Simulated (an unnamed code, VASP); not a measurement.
Two plane-wave programs on CaIn3O

```
CELL_PARAMETERS angstrom
4.73493 0.00000 0.00000
0.00000 4.73493 0.00000
0.00000 0.00000 4.73493
ATOMIC_POSITIONS crystal
Ca 0.50000 0.50000 0.50000
In 0.00000 0.50000 0.50000
In 0.50000 0.00000 0.50000
In 0.50000 0.50000 0.00000
O 0.00000 0.00000 0.00000
```

Change from the starting cell: species swapped into the ZnAgF3 type (Pm-3m, No. 221).

Alike in both runs: task relaxation of cell and atoms; functional PBE; k mesh 4 × 4 × 4; occupations gaussian, width 0.1 eV; collinear spin.

```csv
,VASP,unnamed code
version,VASP 6.6.1,unnamed code
potentials or method,"VASP PAW PBE potentials, release 64 (Ca_sv, In_d, O), cutoff 600 eV","scalar-relativistic, plane waves, PAW"
valence electrons in the cell,55,55
```

```tsv
	VASP	unnamed code	unnamed code less VASP
gap on the k mesh at the Fermi level, each at its own relaxed structure (eV)	none	none	-
net moment per atom (μB)	0.00	0.22	+0.224
size of the moment on the site where the two differ most (μB)	0.00	1.27	+1.270
relaxed volume (Å³/atom)	40.10	43.75	+3.647
relaxed length of the cell vector where the two differ most in proportion (Å)	5.853	6.025	+0.1723
```

The net moments are unlike, so the other rows may belong to different states. Site moments also hang on the region over which each program counts them. A gap of «none» marks a metal or a gap that the smearing closes.

Noted on VASP's run: the volume moved by over 15 %.

How long it took:

|  | VASP | unnamed code |
| --- | --- | --- |
| wall time | not given | 82 s |
| run on | 1 core | 1 thread |
| processor | Intel Xeon 8259CL | Intel Xeon Platinum 8488C (Sapphire Rapids) |
| launch command | `mpirun -np 1 vasp_std > vasp.out` | `dft run input.yaml --threads 1 --pin off --max-ram 2048MiB --backend cpu --events-out ev --progress --plain --runs-dir out` |

Each run was timed once on a shared host, so it is rough. The unnamed code's time covers its whole relaxation, of 11 steps. The unnamed code was a development build. These times show the scale of the cost.
